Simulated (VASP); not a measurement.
# PbSe in VASP: single point with PBE

Aim: the single point of PbSe with PBE.

Everything below comes from runs of VASP 6.6.1. Logs are shortened: lines on timing, memory, paths and dates and some standing lists are left out, and cuts for length are marked.

## Step 1: The cell of the first run

The cell holds a slab with vacuum, 16 atoms: a = 8.830 Å, b = 8.830 Å, c = 12.399 Å, α = 100.23°, β = 100.23°, γ = 90.13°.

## Step 2: Single point, PBE

Input file INCAR:

```
PREC = Accurate
ENCUT = 500
EDIFF = 1E-6
ISMEAR = 0
SIGMA = 0.1
LREAL = False
LASPH = True
NELM = 120
ALGO = Normal
ISIF = 2
LWAVE = False
LCHARG = False
GGA = PE
NBANDS = 94
ISYM = 0
GGA_COMPAT = False
```

Input file KPOINTS:

```
Automatic mesh
0
Gamma
  2 2 1
  0.5 0.5 0
```

Input file POSCAR:

```
PbSe
1.0
   -6.2363020000      0.0000000000      6.2508840000
   -6.2363020000      0.0000000000     -6.2508840000
    3.1181510000    -12.0007990000      0.0000000000
Pb Se
8 8
Direct
    0.9026335000      0.9046350000      0.6145370000
    0.9026335000      0.4046350000      0.6145370000
    0.4026335000      0.9046350000      0.6145370000
    0.4026335000      0.4046350000      0.6145370000
    0.5953650000      0.5973665000      0.3854630000
    0.5953650000      0.0973665000      0.3854630000
    0.0953650000      0.5973665000      0.3854630000
    0.0953650000      0.0973665000      0.3854630000
    0.6477905000      0.6627885000      0.6211580000
    0.6477905000      0.1627885000      0.6211580000
    0.1477905000      0.6627885000      0.6211580000
    0.1477905000      0.1627885000      0.6211580000
    0.8372115000      0.8522095000      0.3788420000
    0.8372115000      0.3522095000      0.3788420000
    0.3372115000      0.8522095000      0.3788420000
    0.3372115000      0.3522095000      0.3788420000
```

Potentials or basis: VASP PAW PBE potentials, release 64 (Pb_d, Se).

Run with:

```
$ cat potpaw_PBE.64/Pb_d/POTCAR potpaw_PBE.64/Se/POTCAR > POTCAR
$ mpirun -np 1 vasp_std > vasp.out
```

OUTCAR:

```text
PREC = Accurate
   ENCUT = 500
   EDIFF = 1E-6
   ISMEAR = 0
   LREAL = False
   LASPH = True
   NELM = 120
   ISIF = 2
   GGA = PE
   ISYM = 0

 ion  position               nearest neighbor table
   1  0.903  0.905  0.615-  13 2.83  11 3.05  12 3.12   9 3.12  10 3.21
   2  0.903  0.405  0.615-  14 2.83  12 3.05  11 3.12  10 3.12   9 3.21
   3  0.403  0.905  0.615-  15 2.83   9 3.05  10 3.12  11 3.12  12 3.21
   4  0.403  0.405  0.615-  16 2.83  10 3.05   9 3.12  12 3.12  11 3.21
   5  0.595  0.597  0.385-   9 2.83  14 3.05  16 3.12  13 3.12  15 3.21
   6  0.595  0.097  0.385-  10 2.83  13 3.05  15 3.12  14 3.12  16 3.21
[... 8 lines left out ...]
  15  0.337  0.852  0.379-   3 2.83   8 3.05   6 3.12   7 3.12   5 3.21
  16  0.337  0.352  0.379-   4 2.83   7 3.05   5 3.12   8 3.12   6 3.21

IMPORTANT INFORMATION: All symmetrisations will be switched off!
NOSYMM: (Re-)initialisation of all symmetry stuff for point group C_1.

----------------------------------------------------------------------------------------

                                     Primitive cell

  volume of cell :     935.6399

  direct lattice vectors                    reciprocal lattice vectors
    -6.236302000  0.000000000  6.250884000    -0.080175720 -0.020831946  0.079988686
    -6.236302000  0.000000000 -6.250884000    -0.080175720 -0.020831946 -0.079988686
     3.118151000-12.000799000  0.000000000     0.000000000 -0.083327785  0.000000000

  length of vectors
     8.829779919  8.829779919 12.399275878     0.115153402  0.115153402  0.083327785

  position of ions in fractional coordinates (direct lattice)
     0.902633500  0.904635000  0.614537000
     0.902633500  0.404635000  0.614537000
     0.402633500  0.904635000  0.614537000
     0.402633500  0.404635000  0.614537000
     0.595365000  0.597366500  0.385463000
     0.595365000  0.097366500  0.385463000
[... 8 lines left out ...]
     0.337211500  0.852209500  0.378842000
     0.337211500  0.352209500  0.378842000

  ion indices of the primitive-cell ions
   primitive index   ion index
                 1           1
                 2           2
                 3           3
                 4           4
                 5           5
                 6           6
[... 8 lines left out ...]
                15          15
                16          16

----------------------------------------------------------------------------------------

 KPOINTS: Automatic mesh

Automatic generation of k-mesh.
 Grid dimensions read from file:
 generate k-points for:    2    2    1

 Generating k-lattice:

  Cartesian coordinates                     Fractional coordinates (reciprocal lattice)
    -0.040087860 -0.010415973  0.039994343     0.500000000 -0.000000000  0.000000000
    -0.040087860 -0.010415973 -0.039994343    -0.000000000  0.500000000  0.000000000
     0.000000000 -0.083327785  0.000000000     0.000000000  0.000000000  1.000000000

  Length of vectors
     0.057576701  0.057576701  0.083327785

  Shift w.r.t. Gamma in fractional coordinates (k-lattice)
     0.500000000  0.500000000  0.000000000

 Subroutine IBZKPT returns following result:
 ===========================================

 Found      2 irreducible k-points:

 Following reciprocal coordinates:
            Coordinates               Weight
  0.250000  0.250000  0.000000      2.000000
 -0.250000  0.250000  0.000000      2.000000
   k-points           NKPTS =      2   k-points in BZ     NKDIM =      2   number of bands    NBANDS=     94
   number of dos      NEDOS =    301   number of ions     NIONS =     16
   total plane-waves  NPLWV = 368640
   dimension x,y,z NGX =    64 NGY =   64 NGZ =   90
   dimension x,y,z NGXF=   128 NGYF=  128 NGZF=  180
   ions per type =               8   8
   NGX,Y,Z   is equivalent  to a cutoff of  12.05, 12.05, 12.07 a.u.
   NGXF,Y,Z  is equivalent  to a cutoff of  24.10, 24.10, 24.13 a.u.
 SYSTEM =  unknown system
   PREC   = accura    normal or accurate (medium, high low for compatibility)
   ISTART =      0    job   : 0-new  1-cont  2-samecut
   ICHARG =      2    charge: 1-file 2-atom 10-const
   ISPIN  =      1    spin polarized calculation?
   LNONCOLLINEAR =      F non collinear calculations
   LSORBIT =      F    spin-orbit coupling
   LASPH  =      T    aspherical Exc in radial PAW
   ENCUT  =  500.0 eV  36.75 Ry    6.06 a.u.  16.10 16.10 22.61*2*pi/ulx,y,z
   NELM   =    120;   NELMIN=  2; NELMDL= -5     # of ELM steps
   EDIFF  = 0.1E-05   stopping-criterion for ELM
   LREAL  =      F    real-space projection
   EDIFFG = 0.1E-04   stopping-criterion for IOM
   NSW    =      0    number of steps for IOM
   IBRION =     -1    ionic relax: 0-MD 1-quasi-New 2-CG
   NFREE  =      0    steps in history (QN), initial steepest desc. (CG)
   ISIF   =      2    stress and relaxation
   ISYM   =      0    0-nonsym 1-usesym 2-fastsym
   POTIM  = 0.5000    time-step for ionic-motion
   TEBEG  =    0.0;   TEEND  =   0.0 temperature during run
   PSTRESS=    0.0 pullay stress
   NELECT =     160.0000    total number of electrons
   NUPDOWN=      -1.0000    fix difference up-down
   EMIN   =  10.00;   EMAX   =-10.00  energy-range for DOS
   EFERMI =   0.00;   METHOD = LEGACY
   ISMEAR =     0;   SIGMA  =   0.10  broadening in eV -4-tet -1-fermi 0-gaus
   EFERMI_NEDOS =   21; number of points for ismear=-14 and -15
   IALGO  =     38    algorithm
   IMIX   =      4    mixing-type and parameters
     AMIX     =   0.40;   BMIX     =  1.00
     AMIX_MAG =   1.60;   BMIX_MAG =  1.00
  volume/ion in A,a.u.               =      58.48       394.63
  Fermi-wavevector in a.u.,A,eV,Ry     =   0.908682  1.717160 11.234370  0.825703
  Thomas-Fermi vector in A             =   2.032637
   LORBIT       =      0    0 simple, 1 ext, 2 COOP (PROOUT), +10 PAW based schemes
   GGA     = PE    functional components
   LHFCALC =     F    Hartree Fock is set to
   AEXX    =    0.0000 exact exchange contribution
   IVDW    =     0    specifies the selected vdW correction
   LEPSILON=     F    determine dielectric tensor
   LRPA    =     F    only Hartree local field effects (RPA)
 non-spin polarized calculation
 Gauss-broadening in eV      SIGMA  =   0.10
  energy-cutoff  :      500.00
  volume of cell :      935.64
 maximum number of plane-waves:     23783
   NGX = 33   NGY = 33   NGZ = 45

 number of electron     159.9999985 magnetization

 Free energy of the ion-electron system (eV)
  ---------------------------------------------------
  ext. energy  EPLUGINS =         0.00000000
  ---------------------------------------------------
  free energy    TOTEN  =       -64.33119770 eV

  energy without entropy =      -64.33119770  energy(sigma->0) =      -64.33119770

 E-fermi :   0.1190     XC(G=0):  -5.5770

 val. band max:       -0.3548209934   @ k =  -0.2500   0.2500   0.0000
 cond. band min:       1.6714017434   @ k =  -0.2500   0.2500   0.0000
 fundamental gap:      2.0262227368
 Fermi energy:         0.1189895536

 k-point     1 :       0.2500    0.2500    0.0000
  band No.  band energies     occupation
      1     -16.5955      2.00000
      2     -16.5884      2.00000
      3     -16.5809      2.00000
      4     -16.5657      2.00000
      5     -16.5657      2.00000
      6     -16.5394      2.00000
[... 84 lines left out ...]
     91       3.2055      0.00000
     92       3.4474      0.00000

 k-point     2 :      -0.2500    0.2500    0.0000
  band No.  band energies     occupation
      1     -16.5957      2.00000
      2     -16.5888      2.00000
      3     -16.5809      2.00000
      4     -16.5653      2.00000
      5     -16.5653      2.00000
      6     -16.5393      2.00000
[... 84 lines left out ...]
     91       3.1977      0.00000
     92       3.4261      0.00000
 [bands above 92 left out]

------------------------ aborting loop because EDIFF is reached ----------------------------------------

  FORCE on cell =-STRESS in cart. coord.  units (eV):
  Direction    XX          YY          ZZ          XY          YZ          ZX
  --------------------------------------------------------------------------------------
  -------------------------------------------------------------------------------------
  Total        0.6120701     -0.8579224      0.4305579      0.0185192      0.0000044     -0.0000038
  in kB        1.0481007     -1.4690950      0.7372817      0.0317120      0.0000075     -0.0000066
  external PRESSURE =       0.1054291 kB  Pullay stress =       0.0000000 kB

 VOLUME and BASIS-vectors are now :
 -----------------------------------------------------------------------------
  energy-cutoff  :      500.00
  volume of cell :      935.64
      direct lattice vectors                 reciprocal lattice vectors
    -6.236302000  0.000000000  6.250884000    -0.080175720 -0.020831946  0.079988686
    -6.236302000  0.000000000 -6.250884000    -0.080175720 -0.020831946 -0.079988686
     3.118151000-12.000799000  0.000000000     0.000000000 -0.083327785  0.000000000

 POSITION                                       TOTAL-FORCE (eV/Angst)
 -----------------------------------------------------------------------------------
     -9.35445     -7.37494     -0.01251        -0.000128      0.007945     -0.029065
     -6.23630     -7.37494      3.11293        -0.000128      0.007962     -0.029030
     -6.23630     -7.37494     -3.13795        -0.000159      0.007946     -0.029025
     -3.11815     -7.37494     -0.01251        -0.000135      0.007939     -0.029038
     -6.23630     -4.62586     -0.01251         0.000141     -0.007964     -0.029039
     -3.11815     -4.62586      3.11293         0.000133     -0.007945     -0.029045
[... 8 lines left out ...]
     -6.23630     -4.54641     -3.21919        -0.000265     -0.054151      0.029047
     -3.11815     -4.54641     -0.09375        -0.000270     -0.054166      0.029048
 -----------------------------------------------------------------------------------
    total drift:                                0.000002     -0.000001     -0.001351

  FREE ENERGIE OF THE ION-ELECTRON SYSTEM (eV)
  ---------------------------------------------------
  free  energy   TOTEN  =       -64.3311976975 eV

  energy  without entropy=      -64.3311976975  energy(sigma->0) =      -64.33119770
```

It took 6.2 min on 1 thread of Oxide Virtual Turin-like, shared host; peak memory 0.73 GiB.

Results:

```
Free energy            : -64.3312 eV
Largest force          : 0.061 eV/Å
Band gap on the k mesh : 2.03 eV
```

Forces on the atoms (eV/Å):
```
Pb   0.000  0.008 -0.029
Pb   0.000  0.008 -0.029
Pb   0.000  0.008 -0.029
Pb   0.000  0.008 -0.029
Pb   0.000 -0.008 -0.029
Pb   0.000 -0.008 -0.029
Pb   0.000 -0.008 -0.029
Pb   0.000 -0.008 -0.029
Se   0.000  0.054  0.029
Se   0.000  0.054  0.029
Se   0.000  0.054  0.029
Se   0.000  0.054  0.029
Se   0.000 -0.054  0.029
Se   0.000 -0.054  0.029
Se   0.000 -0.054  0.029
Se   0.000 -0.054  0.029
```

Caveat: there is no dipole correction, which matters where the two faces differ; spin-orbit coupling is left out, which moves the levels of the heavy elements.
